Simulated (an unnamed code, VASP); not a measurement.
**One calculation of PbS, two programs**

Contents of POSCAR:

```
PbS
1.0
    0.0000000000      2.9657500000      2.9657500000
    2.9657500000      0.0000000000      2.9657500000
    2.9657500000      2.9657500000      0.0000000000
Pb S
1 1
Direct
    0.0000000000      0.0000000000      0.0000000000
    0.5000000000      0.5000000000      0.5000000000
```

INCAR.step1

```
SYSTEM = PbS
  PREC = Accurate
  ENCUT = 400
  EDIFF = 1E-5
  ISMEAR = 0
  SIGMA = 0.01
  LREAL = .False.
  LASPH = .True.
  NELM = 200
  ALGO = Normal
  ISIF = 2
  LWAVE = .True.
  LCHARG = .False.
  MAGMOM = 0 0 0 0 0 0
  LORBIT = 11
  LSORBIT = .True.
  GGA_COMPAT = .False.
  LORBMOM = .True.
  GGA = PE
  NBANDS = 32
  KPAR = 4
```

The input INCAR.step2:

```
SYSTEM = PbS
  PREC = Accurate
  ENCUT = 400
  EDIFF = 1E-6
  ISMEAR = 0
  SIGMA = 0.01
  LREAL = .False.
  LASPH = .True.
  NELM = 200
  ALGO = Normal
  ISIF = 2
  LWAVE = .False.
  LCHARG = .False.
  MAGMOM = 0 0 0 0 0 0
  LORBIT = 11
  LSORBIT = .True.
  GGA_COMPAT = .False.
  LORBMOM = .True.
  GGA = PE
  LHFCALC = .True.
  HFSCREEN = 0.2079
  PRECFOCK = Normal
  ISTART = 1
  NBANDS = 32
  KPAR = 4
```

File KPOINTS:

```
regular mesh
0
Gamma
  5 5 5
  0 0 0
```

The input input.yaml:

```yaml
crystal:
  lattice: { a: 5.9315, b: 5.9315, c: 5.9315, alpha: 90.0, beta: 90.0, gamma: 90.0 }
  space_group: 225
  reduce_to_primitive: true
  atoms:
    - { symbol: Pb, wyckoff: "4a", position: [0.0, 0.0, 0.0] }
    - { symbol: S, wyckoff: "4b", position: [0.5, 0.0, 0.0] }
hamiltonian:
  xc: hse06
  pseudopotentials: { kind: paw_fr }
magnetization:
  noncollinear: true
  spin_orbit: true
kpoints:
  mp_grid: { grid: [5, 5, 5] }
scf:
  occupations: { method: fixed }
output:
  forces: true
  stress: true
  eigenvalues: true
```

Alike in both runs: task single point; functional HSE06; k mesh 5 × 5 × 5; non-collinear spin, spin-orbit coupling.

|  | VASP | unnamed code |
| --- | --- | --- |
| version | VASP 6.6.1 | unnamed code |
| potentials or method | VASP PAW PBE potentials, release 64 (Pb_d, S) | unnamed-code PAW |
| plane-wave cutoff (eV) | 400 | 420 |
| occupations | gaussian, width 0.01 eV | fixed |
| valence electrons in the cell | 20 | 20 |

The unnamed code gave:

```
pressure (GPa) : 0.5
```

Which values does VASP return?

Pressure (GPa): 0.6.

The k mesh is coarse, so the values compare programs but aren't converged.

Run times:

|  | VASP | unnamed code |
| --- | --- | --- |
| wall time | not given | 149 s |
| run on | 4 cores (one MPI rank each) | 1 thread |
| processor | AMD EPYC 7R13 (Zen 3) | Arm Neoverse V2 |
| launch command | `mpirun -np 4 vasp_ncl > vasp.out` | `dft run input.yaml --threads 1 --pin off --max-ram 2560MiB --backend cpu --events-out ev --progress --plain --runs-dir out` |

Each run was timed once on a shared host, so it is rough. A run may also have computed things that aren't shown. The unnamed code was a development build. These times show the scale of the cost.
